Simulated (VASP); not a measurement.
SrO: single point with PBE

SrO:

```
Sr O
1.0
     3.69784    0.00000    0.00000
     0.00000    3.69784    0.00000
     0.00000    0.00000    5.17530
Sr O
2 2
Direct
  0.00000 0.00000 0.00000
  0.50000 0.50000 0.50000
  0.50000 0.50000 0.00000
  0.00000 0.00000 0.50000
```

| Property | Result |
| --- | --- |
| Program | VASP 6.6.1 |
| Task | single point |
| Functional | PBE |
| Potentials or basis | VASP PAW PBE potentials, release 64 (Sr_sv, O) |
| Cutoff | 600 eV |
| k mesh | 6 × 6 × 6 |
| Occupations | gaussian, width 0.02 eV |
| Spin | no spin polarisation |
| Dipole correction | no |
| Further INCAR settings | ALGO = Normal; EDIFF = 1e-06; NBANDS = 24 |

```
Pressure               : -0.4 GPa
Band gap on the k mesh : 3.24 eV
```

Stress tensor (GPa, compression positive):
```
-0.79  0.00  0.00
 0.00 -0.79  0.00
 0.00  0.00  0.41
```

Levels at points of the mesh, in eV from the valence-band top:
| k point | band 13 | band 14 | band 15 | band 16 | band 17 | band 18 | band 19 | band 20 |
| --- | --- | --- | --- | --- | --- | --- | --- | --- |
| (0.00, 0.00, 0.00) | -0.15 | -0.03 | -0.03 | 0.00 | 3.24 | 3.68 | 6.07 | 6.07 |
| (0.50, 0.00, 0.00) | -0.98 | -0.98 | -0.43 | -0.43 | 6.02 | 6.02 | 6.66 | 6.66 |
| (0.50, 0.50, 0.00) | -0.15 | -0.15 | -0.11 | -0.11 | 3.28 | 3.28 | 7.48 | 7.48 |
| (0.00, 0.00, 0.50) | -0.19 | -0.19 | -0.19 | -0.19 | 4.34 | 4.34 | 5.61 | 5.61 |
| (0.50, 0.00, 0.50) | -1.08 | -1.08 | -1.08 | -1.08 | 6.36 | 6.36 | 8.11 | 8.11 |
| (0.50, 0.50, 0.50) | -0.52 | -0.52 | -0.52 | -0.52 | 5.94 | 5.94 | 5.94 | 5.94 |

Run time: 96 s on 1 thread of Intel Xeon 8481C, with other jobs on the host, peak memory 0.23 GiB.

A k mesh can miss the band edges.
